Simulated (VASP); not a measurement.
# Fe (P6_3/mmc) in VASP: a series of runs

Runs on Fe. Level: PBEsol. Tasks: single point.

All numbers are computed with VASP 6.6.1; they aren't measurements. Logs are shortened: lines on timing, memory, paths and dates and some standing lists are left out, and cuts for length are marked.

## (1) The cell of the first run

The structure is hexagonal, space group P6_3/mmc (No. 194). The conventional cell has a = 2.482 Å, b = 2.482 Å, c = 7.991 Å, α = 90.00°, β = 90.00°, γ = 120.00°. Fe (site symmetry -3m) has 12 Fe at 2.46 to 2.48 Å within 3.2 Å. Within 3.2 Å of Fe (site symmetry -6m2) lie 12 Fe at 2.46 to 2.48 Å.

This isn't the form of Fe at room conditions, which is bcc.

## (2) Single point, PBEsol (10.66 Å³/atom)

Input file INCAR:

```
SYSTEM = Fe
PREC     = Accurate       ! precision mode
ENCUT    = 520            ! plane-wave cutoff, eV
EDIFF    = 1E-6           ! SCF threshold, eV
ISMEAR   = -1             ! smearing method
SIGMA    = 0.1            ! smearing width, eV
LREAL    = .False.        ! projectors in reciprocal space
LASPH    = .True.         ! aspherical terms in the spheres
NELM     = 100            ! most SCF steps
ALGO     = Normal         ! electronic algorithm
ISIF     = 2              ! what is computed and relaxed
LWAVE    = .False.        ! write WAVECAR
LCHARG   = .True.         ! write CHGCAR
GGA      = PS             ! functional
LELF     = .True.         ! ELF
LVHAR    = .True.       
NBANDS   = 24             ! bands
```

Input file KPOINTS:

```
Automatic mesh
0
Gamma
  20 20 6
  0 0 0
```

Input file POSCAR:

```
Fe
1.0
    2.4823548687      0.0000000000      0.0000000000
   -1.2411774344      2.1497823775      0.0000000000
    0.0000000000      0.0000000000      7.9906736014
Fe
4
Direct
    0.0000000000      1.0000000000      0.0000000000
    0.0000000000      1.0000000000      0.5000000000
    0.3333333333      0.6666666667      0.2500000000
    0.6666666667      0.3333333333      0.7500000000
```

Potentials or basis: VASP PAW PBE potentials, release 64 (Fe).

Run with:

```
$ cat potpaw_PBE.64/Fe/POTCAR > POTCAR
$ mpirun -np 1 vasp_std > vasp.out
```

OUTCAR:

```text
SYSTEM = Fe
   PREC = Accurate
   ENCUT = 520
   EDIFF = 1E-6
   ISMEAR = -1
   LREAL = .False.
   LASPH = .True.
   NELM = 100
   ISIF = 2
   GGA = PS

 ion  position               nearest neighbor table
   1  0.000  0.000  0.000-   3 2.46   4 2.46   4 2.46   3 2.46   4 2.46   3 2.46
   2  0.000  0.000  0.500-   3 2.46   4 2.46   4 2.46   3 2.46   4 2.46   3 2.46
   3  0.333  0.667  0.250-   1 2.46   2 2.46   1 2.46   2 2.46   1 2.46   2 2.46
   4  0.667  0.333  0.750-   1 2.46   2 2.46   1 2.46   2 2.46   1 2.46   2 2.46

  LATTYP: Found a hexagonal cell.
 ALAT       =     2.4823548687
 C/A-ratio  =     3.2189892356

  Lattice vectors:

 A1 = (   2.4823548687,   0.0000000000,   0.0000000000)
 A2 = (  -1.2411774344,   2.1497823775,   0.0000000000)
 A3 = (   0.0000000000,   0.0000000000,   7.9906736014)

Analysis of symmetry for initial positions (statically):
=====================================================================
 Subroutine PRICEL returns:
 Original cell was already a primitive cell.

 Routine SETGRP: Setting up the symmetry group for a
 hexagonal supercell.

 Subroutine GETGRP returns: Found 24 space group operations
 (whereof 12 operations were pure point group operations)
 out of a pool of 24 trial point group operations.

The static configuration has the point symmetry D_3d.
 The point group associated with its full space group is D_6h.

Analysis of symmetry for dynamics (positions and initial velocities):
=====================================================================
 Subroutine PRICEL returns:
 Original cell was already a primitive cell.

 Routine SETGRP: Setting up the symmetry group for a
 hexagonal supercell.

 Subroutine GETGRP returns: Found 24 space group operations
 (whereof 12 operations were pure point group operations)
 out of a pool of 24 trial point group operations.

The dynamic configuration has the point symmetry D_3d.
 The point group associated with its full space group is D_6h.

 Subroutine INISYM returns: Found 24 space group operations
 (whereof 12 operations are pure point group operations),
 and found     1 'primitive' translations

----------------------------------------------------------------------------------------

                                     Primitive cell

  volume of cell :      42.6424

  direct lattice vectors                    reciprocal lattice vectors
     2.482354869  0.000000000  0.000000000     0.402843289  0.232581681  0.000000000
    -1.241177434  2.149782377  0.000000000     0.000000000  0.465163363  0.000000000
     0.000000000  0.000000000  7.990673601     0.000000000  0.000000000  0.125145895

  length of vectors
     2.482354869  2.482354869  7.990673601     0.465163363  0.465163363  0.125145895

  position of ions in fractional coordinates (direct lattice)
     0.000000000  0.000000000  0.000000000
     0.000000000  0.000000000  0.500000000
     0.333333333  0.666666667  0.250000000
     0.666666667  0.333333333  0.750000000

  ion indices of the primitive-cell ions
   primitive index   ion index
                 1           1
                 2           2
                 3           3
                 4           4

----------------------------------------------------------------------------------------

 KPOINTS: Automatic mesh

Automatic generation of k-mesh.
 Grid dimensions read from file:
 generate k-points for:   20   20    6

 Generating k-lattice:

  Cartesian coordinates                     Fractional coordinates (reciprocal lattice)
     0.020142164  0.011629084  0.000000000     0.050000000  0.000000000  0.000000000
     0.000000000  0.023258168  0.000000000     0.000000000  0.050000000  0.000000000
     0.000000000  0.000000000  0.020857649     0.000000000  0.000000000  0.166666667

  Length of vectors
     0.023258168  0.023258168  0.020857649

  Shift w.r.t. Gamma in fractional coordinates (k-lattice)
     0.000000000  0.000000000  0.000000000

 Subroutine IBZKPT returns following result:
 ===========================================

 Found    176 irreducible k-points:

 Following reciprocal coordinates:
            Coordinates               Weight
  0.000000  0.000000  0.000000      1.000000
  0.050000  0.000000  0.000000      6.000000
  0.100000  0.000000  0.000000      6.000000
  0.150000  0.000000  0.000000      6.000000
  0.200000  0.000000  0.000000      6.000000
  0.250000  0.000000  0.000000      6.000000
[... 16 lines left out ...]
  0.200000  0.100000  0.000000     12.000000
  0.250000  0.100000  0.000000     12.000000
 [... further k-points ...]
   k-points           NKPTS =    176   k-points in BZ     NKDIM =    176   number of bands    NBANDS=     24
   number of dos      NEDOS =    301   number of ions     NIONS =      4
   total plane-waves  NPLWV =  19440
   dimension x,y,z NGX =    18 NGY =   18 NGZ =   60
   dimension x,y,z NGXF=    36 NGYF=   36 NGZF=  120
   ions per type =               4
   NGX,Y,Z   is equivalent  to a cutoff of  12.05, 12.05, 12.48 a.u.
   NGXF,Y,Z  is equivalent  to a cutoff of  24.11, 24.11, 24.97 a.u.
 SYSTEM =  Fe
   PREC   = accura    normal or accurate (medium, high low for compatibility)
   ISTART =      0    job   : 0-new  1-cont  2-samecut
   ICHARG =      2    charge: 1-file 2-atom 10-const
   ISPIN  =      1    spin polarized calculation?
   LNONCOLLINEAR =      F non collinear calculations
   LSORBIT =      F    spin-orbit coupling
   LASPH  =      T    aspherical Exc in radial PAW
   ENCUT  =  520.0 eV  38.22 Ry    6.18 a.u.   4.62  4.62 14.86*2*pi/ulx,y,z
   NELM   =    100;   NELMIN=  2; NELMDL= -5     # of ELM steps
   EDIFF  = 0.1E-05   stopping-criterion for ELM
   LREAL  =      F    real-space projection
   EDIFFG = 0.1E-04   stopping-criterion for IOM
   NSW    =      0    number of steps for IOM
   IBRION =     -1    ionic relax: 0-MD 1-quasi-New 2-CG
   NFREE  =      0    steps in history (QN), initial steepest desc. (CG)
   ISIF   =      2    stress and relaxation
   ISYM   =      2    0-nonsym 1-usesym 2-fastsym
   POTIM  = 0.5000    time-step for ionic-motion
   TEBEG  =    0.0;   TEEND  =   0.0 temperature during run
   PSTRESS=    0.0 pullay stress
   NELECT =      32.0000    total number of electrons
   NUPDOWN=      -1.0000    fix difference up-down
   EMIN   =  10.00;   EMAX   =-10.00  energy-range for DOS
   EFERMI =   0.00;   METHOD = LEGACY
   ISMEAR =    -1;   SIGMA  =   0.10  broadening in eV -4-tet -1-fermi 0-gaus
   EFERMI_NEDOS =   21; number of points for ismear=-14 and -15
   IALGO  =     38    algorithm
   IMIX   =      4    mixing-type and parameters
     AMIX     =   0.40;   BMIX     =  1.00
     AMIX_MAG =   1.60;   BMIX_MAG =  1.00
  volume/ion in A,a.u.               =      10.66        71.94
  Fermi-wavevector in a.u.,A,eV,Ry     =   1.487685  2.811316 30.112494  2.213206
  Thomas-Fermi vector in A             =   2.600814
   LORBIT       =      0    0 simple, 1 ext, 2 COOP (PROOUT), +10 PAW based schemes
   GGA     = PS    functional components
   LHFCALC =     F    Hartree Fock is set to
   AEXX    =    0.0000 exact exchange contribution
   IVDW    =     0    specifies the selected vdW correction
   LEPSILON=     F    determine dielectric tensor
   LRPA    =     F    only Hartree local field effects (RPA)
 non-spin polarized calculation
  energy-cutoff  :      520.00
  volume of cell :       42.64
 maximum number of plane-waves:      1172
   NGX =  9   NGY =  9   NGZ = 29

 number of electron      31.9999990 magnetization

 Free energy of the ion-electron system (eV)
  ---------------------------------------------------
  ext. energy  EPLUGINS =         0.00000000
  ---------------------------------------------------
  free energy    TOTEN  =       -35.38755688 eV

  energy without entropy =      -35.15022070  energy(sigma->0) =      -35.26888879

 E-fermi :   6.2287     XC(G=0): -13.6894

 val. band max:        6.2263784214   @ k =   0.0500   0.0500   0.1667
 cond. band min:       6.2295674759   @ k =   0.2500   0.2500   0.0000
 fundamental gap:      0.0031890545
 Fermi energy:         6.2287326201

 k-point     1 :       0.0000    0.0000    0.0000
  band No.  band energies     occupation
      1      -2.4537      2.00000
      2      -0.1348      2.00000
      3      -0.1273      2.00000
      4       1.5570      2.00000
      5       4.2111      2.00000
      6       4.2135      2.00000
[... 16 lines left out ...]
     23       7.0686      0.00045
     24       7.0686      0.00045

 k-point     2 :       0.0500    0.0000    0.0000
  band No.  band energies     occupation
      1      -2.3626      2.00000
      2      -0.0566      2.00000
      3      -0.0494      2.00000
      4       1.6203      2.00000
      5       4.1301      2.00000
      6       4.1752      2.00000
[... 16 lines left out ...]
     23       7.0752      0.00042
     24       7.6840      0.00000

 k-point     3 :       0.1000    0.0000    0.0000
  band No.  band energies     occupation
      1      -2.0931      2.00000
      2       0.1701      2.00000
      3       0.1763      2.00000
      4       1.8007      2.00000
      5       3.9465      2.00000
      6       4.0739      2.00000
[... 16 lines left out ...]
     23       7.0940      0.00035
     24       8.5896      0.00000

 k-point     4 :       0.1500    0.0000    0.0000
  band No.  band energies     occupation
      1      -1.6569      2.00000
      2       0.5186      2.00000
      3       0.5229      2.00000
      4       2.0674      2.00000
      5       3.7378      2.00000
      6       3.9307      2.00000
[... 16 lines left out ...]
     23       7.1222      0.00026
     24       9.5795      0.00000

 k-point     5 :       0.2000    0.0000    0.0000
  band No.  band energies     occupation
      1      -1.0759      2.00000
      2       0.9341      2.00000
      3       0.9355      2.00000
      4       2.3563      2.00000
      5       3.5561      2.00000
      6       3.7144      2.00000
[... 451 lines left out ...]
 k-point    22 :       0.1500    0.1000    0.0000
  band No.  band energies     occupation
      1      -0.8307      2.00000
      2       1.1127      2.00000
      3       1.1140      2.00000
      4       2.5003      2.00000
      5       3.4895      2.00000
      6       3.6339      2.00000
[... 16 lines left out ...]
     23       7.3754      0.00002
     24      11.0388      0.00000

 k-point    23 :       0.2000    0.1000    0.0000
  band No.  band energies     occupation
      1      -0.1531      2.00000
      2       1.4882      2.00000
      3       1.4883      2.00000
      4       2.7054      2.00000
      5       3.3248      2.00000
      6       3.4146      2.00000
[... 16 lines left out ...]
     23       7.5619      0.00000
     24      12.0953      0.00000

 k-point    24 :       0.2500    0.1000    0.0000
  band No.  band energies     occupation
      1       0.5704      2.00000
      2       1.7347      2.00000
      3       1.7479      2.00000
      4       2.7109      2.00000
      5       3.1156      2.00000
      6       3.4501      2.00000
[... 16 lines left out ...]
     23       7.8075      0.00000
     24      13.2078      0.00000

 [... further k-points ...]
[... 5 lines left out ...]
  --------------------------------------------------------------------------------------
  -------------------------------------------------------------------------------------
  Total       -5.4842725     -5.4842725     -5.6002742      0.0000000      0.0000000      0.0000000
  in kB     -206.0572274   -206.0572274   -210.4156890      0.0000000      0.0000000      0.0000000
  external PRESSURE =    -207.5100480 kB  Pullay stress =       0.0000000 kB

 VOLUME and BASIS-vectors are now :
 -----------------------------------------------------------------------------
  energy-cutoff  :      520.00
  volume of cell :       42.64
      direct lattice vectors                 reciprocal lattice vectors
     2.482354869  0.000000000  0.000000000     0.402843289  0.232581681  0.000000000
    -1.241177434  2.149782377  0.000000000     0.000000000  0.465163363  0.000000000
     0.000000000  0.000000000  7.990673601     0.000000000  0.000000000  0.125145895

 POSITION                                       TOTAL-FORCE (eV/Angst)
 -----------------------------------------------------------------------------------
      0.00000      0.00000      0.00000        -0.000000      0.000000     -0.000000
      0.00000      0.00000      3.99534        -0.000000      0.000000     -0.000000
     -0.00000      1.43319      1.99767        -0.000000      0.000000      0.000000
      1.24118      0.71659      5.99301         0.000000     -0.000000     -0.000000
 -----------------------------------------------------------------------------------
    total drift:                                0.000000     -0.000000      0.000000

  FREE ENERGIE OF THE ION-ELECTRON SYSTEM (eV)
  ---------------------------------------------------
  free  energy   TOTEN  =       -35.3875568803 eV

  energy  without entropy=      -35.1502207048  energy(sigma->0) =      -35.26888879
```

Wall time 2.1 min (1 thread of Intel Xeon Platinum 8375C at 2.90GHz (Ice Lake), shared host); peak memory 0.25 GiB.

Results:

- Free energy: -35.3876 eV
- Pressure: -20.8 GPa
- Band gap on the k mesh: zero (bands 16 and 17 overlap by 1.59 eV)

Stress tensor (GPa, compression positive):
```
-20.61   0.00   0.00
  0.00 -20.61   0.00
  0.00   0.00 -21.04
```

Caveat: the cell stands under tension; the PAW data sets were made with another functional, which shifts forces and pressure a little; the run has no spin polarisation. Spin polarisation is off, so any magnetic state and its effect on volume and gap are missing.

(Continued in part 2 of 2.)
